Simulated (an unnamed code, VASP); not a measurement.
Two plane-wave programs on CuMo

```
Cu Mo
1.0
     2.67727    0.00000    0.00000
    -1.33864    2.31859    0.00000
     0.00000    0.00000    4.56798
Cu Mo
1 1
Direct
  0.66667 0.33333 0.50000
  0.00000 0.00000 0.00000
```

Change from the starting cell: species swapped into the WC type (P-6m2, No. 187).

Alike in both runs: functional PBE; k mesh 24 × 24 × 12; occupations gaussian, width 0.1 eV; no spin polarisation.

The unnamed code relaxed the structure, and its values are those at the end. VASP's run is a single point on that final structure, the one shown.

|  | VASP | unnamed code |
| --- | --- | --- |
| version | VASP 6.6.1 | unnamed code |
| potentials or method | VASP PAW PBE potentials, release 64 (Cu, Mo_sv) | scalar-relativistic, plane waves, PAW |
| plane-wave cutoff (eV) | 520 | 420 |
| valence electrons in the cell | 25 | 33 |

```tsv
	VASP	unnamed code	unnamed code less VASP
gap on the k mesh at the Fermi level (eV)	none	none	-
pressure (GPa)	0.2	0.0	-0.17
```

A gap of «none» marks a metal or a gap that the smearing closes. VASP's potentials hold 25 valence electrons a cell and the unnamed code's 33, so a difference there can come from the potentials and not from the codes.

Time and hardware:

- unnamed code: 101 s of wall time on 1 thread of an Arm Neoverse V2, started by `dft run input.yaml --threads 1 --pin off --max-ram 2560MiB --backend cpu --events-out ev --progress --plain --runs-dir out`.

Each time is that of a single run on a shared host, so it is rough. The unnamed code's time covers its whole relaxation, of 5 steps. The unnamed code was a development build.
